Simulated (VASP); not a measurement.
Write the native input for VASP 6.6.1 that does the following.

* Task: single point
* Functional: PBE
* Potentials or basis: VASP PAW PBE potentials, release 64 (Tm_3, In_d, O), 4f in core
* Cutoff: 600 eV
* k mesh: 12 × 12 × 12
* Occupations: gaussian, width 0.1 eV
* Spin: no spin polarisation
* Dipole correction: no
* Further INCAR settings: ALGO = Normal; EDIFF = 1e-06; NBANDS = 25

The structure of TmInO2 lies in POSCAR:

```
TmInO2
1.0
    1.6692262387      0.9637282183      6.7107313054
   -1.6692262387      0.9637282183      6.7107313054
    0.0000000000     -1.9274564365      6.7107313054
Tm In O
1 1 2
Direct
    0.0000000000      0.0000000000      0.0000000000
    0.5000000000      0.5000000000      0.5000000000
    0.3877686328      0.3877686328      0.3877686328
    0.6122313672      0.6122313672      0.6122313672
```

These files were run (other wordings do the same):

INCAR

```
SYSTEM = TmInO2
PREC = Accurate ; ENCUT = 600
EDIFF = 1E-6 ; ISMEAR = 0
SIGMA = 0.1 ; LREAL = .False.
LASPH = .True. ; NELM = 200
ALGO = Normal ; ISIF = 2
LWAVE = .False. ; LCHARG = .False.
GGA = PE ; NBANDS = 25
GGA_COMPAT = .False. ; LMAXMIX = 6
```

KPOINTS

```
regular mesh
0
Gamma
  12 12 12
  0 0 0
```

Potentials or basis: VASP PAW PBE potentials, release 64 (Tm_3, In_d, O), 4f in core.

Launch:

```bash
$ cat potpaw_PBE.64/Tm_3/POTCAR potpaw_PBE.64/In_d/POTCAR potpaw_PBE.64/O/POTCAR > POTCAR
$ mpirun -np 1 vasp_std > vasp.out
```

Results of the run:

The pressure is 4.2 GPa and the largest force is 0.113 eV/Å. The band gap on the k mesh is zero (bands 17 and 18 overlap by 0.70 eV).

Caveat: the cell stands under pressure; spin-orbit coupling is left out, which moves the levels of the heavy elements; the 4f electrons are frozen in the core, so they carry no moment and show no levels; the run has no spin polarisation.

Run time: 29 min on 1 thread of AMD EPYC 7R43 64-Core Processor (Zen 3) (shared host), peak memory 0.67 GiB.
